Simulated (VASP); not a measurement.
Write the native input for VASP 6.6.1 that does the following.

```
Task                   : single point
Functional             : PBE
Potentials or basis    : VASP PAW PBE potentials, release 64 (Cd, Te)
Cutoff                 : 500 eV
k mesh                 : 8 × 6 × 8
Occupations            : gaussian, width 0.01 eV
Spin                   : no spin polarisation
Dipole correction      : no
Further INCAR settings : ALGO = Normal; EDIFF = 1e-06; NBANDS = 26
```

The structure of CdTe lies in POSCAR:

```
CdTe
1.0
    4.6534731178     -0.0540197829      0.5017553420
   -0.0915698093      6.4329819772      1.5418389627
   -0.5004506589     -1.0913939910      4.5238782204
Cd Te
2 2
Direct
    0.8749910038      0.2995569805      0.5872586644
    0.3750089962      0.7995569805      1.0872888756
    0.8749814158      0.0495380994      0.0873025301
    0.3750185842      0.5495380994      0.5872450099
```

The input as run:

INCAR

```
PREC     = Accurate       # precision mode
ENCUT    = 500            # plane-wave cutoff, eV
EDIFF    = 1E-6           # SCF threshold, eV
ISMEAR   = 0              # smearing method
SIGMA    = 0.01           # smearing width, eV
LREAL    = False          # projectors in reciprocal space
LASPH    = True           # aspherical terms in the spheres
NELM     = 120            # most SCF steps
ALGO     = Normal         # electronic algorithm
ISIF     = 2              # what is computed and relaxed
LWAVE    = False          # write WAVECAR
LCHARG   = False          # write CHGCAR
GGA      = PE             # functional
NBANDS   = 26             # bands
GGA_COMPAT= False
```

KPOINTS

```
Automatic mesh
0
Gamma
  8 6 8
```

Potentials or basis: VASP PAW PBE potentials, release 64 (Cd, Te).

The run is started by

```console
$ cat potpaw_PBE.64/Cd/POTCAR potpaw_PBE.64/Te/POTCAR > POTCAR
$ mpirun -np 1 vasp_std > vasp.out
```

Results of the run:

```yaml
Pressure: 0.1 GPa
Band_gap_on_the_k_mesh: 0.58 eV
```

Caveat: semilocal functionals underestimate gaps, and a narrow one can read as zero; spin-orbit coupling is left out, which moves the levels of the heavy elements.

It took 8 min on 1 thread of Oxide Virtual Turin-like Processor, with other jobs on the host, peak memory 0.51 GiB.
